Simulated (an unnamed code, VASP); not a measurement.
# One calculation of BN, two programs

The input INCAR:

```
SYSTEM = BN
ALGO = Normal ; EDIFF = 1E-6
ENCUT = 520 ; ISIF = 2
ISMEAR = 0 ; LASPH = .True.
LCHARG = .False. ; LREAL = .False.
LWAVE = .False. ; NBANDS = 16
NELM = 80 ; PREC = Accurate
SIGMA = 0.05
```

KPOINTS

```
k-points
0
Gamma
  12 12 4
  0 0 0
```

Contents of POSCAR:

```
BN
1.0
    2.5489052835      0.0000000000      0.0000000000
   -1.2744526418      2.2074167274      0.0000000000
    0.0000000000      0.0000000000      6.0414153030
B N
2 2
Direct
    0.3333333333      0.6666666667      0.2500000000
    0.6666666667      0.3333333333      0.7500000000
    0.3333333333      0.6666666667      0.7500000000
    0.6666666667      0.3333333333      0.2500000000
```

Input for the unnamed code:

```yaml
crystal:
  lattice:
    - [2.5489052835, 0.0, 0.0]
    - [-1.2744526418, 2.2074167274, 0.0]
    - [0.0, 0.0, 6.041415303]
  atoms:
    - { symbol: B, position: [0.3333333333, 0.6666666667, 0.25] }
    - { symbol: B, position: [0.6666666667, 0.3333333333, 0.75] }
    - { symbol: "N", position: [0.3333333333, 0.6666666667, 0.75] }
    - { symbol: "N", position: [0.6666666667, 0.3333333333, 0.25] }
basis:
  ecutwfc: 520.0
kpoints:
  mp_grid: { grid: [12, 12, 4] }
hamiltonian:
  xc: lda
  pseudopotentials: { kind: paw, paw: { folder: soft_1 } }
scf:
  occupations: { method: gaussian, width: 0.05 }
output:
  forces: true
  stress: true
  eigenvalues: true
```

Alike in both runs: task single point; functional LDA; k mesh 12 × 12 × 4; occupations gaussian, width 0.05 eV; no spin polarisation.

```csv
,VASP,unnamed code
version,VASP 6.6.1,unnamed code
potentials or method,"VASP PAW LDA potentials, release 64 (B, N), cutoff 520 eV","scalar-relativistic, plane waves, PAW"
valence electrons in the cell,16,16
```

|  | VASP | unnamed code | unnamed code less VASP |
| --- | --- | --- | --- |
| gap on the k mesh at the Fermi level (eV) | 3.83 | 3.84 | +0.010 |
| least direct gap on the mesh (eV) | 4.08 | 4.09 | +0.010 |
| pressure (GPa) | -15.9 | -16.5 | -0.59 |
| traceless stress, the component that is largest in VASP (GPa) | 18.40 | 19.16 | +0.761 |

LDA's correlation is that of Perdew and Zunger in VASP and of Perdew and Wang (1992) in the unnamed code.

Cost of the runs:

- unnamed code: 1.1 s of wall time on 1 thread of an Intel Xeon 6975P-C (Granite Rapids), started by `dft run input.yaml --threads 1 --pin off --max-ram 2048MiB --backend cpu --events-out ev --progress --plain --runs-dir out`.

Each run was timed once on a host shared with other jobs, which can slow it. A run may also have computed things that aren't shown. The unnamed code was a development build.
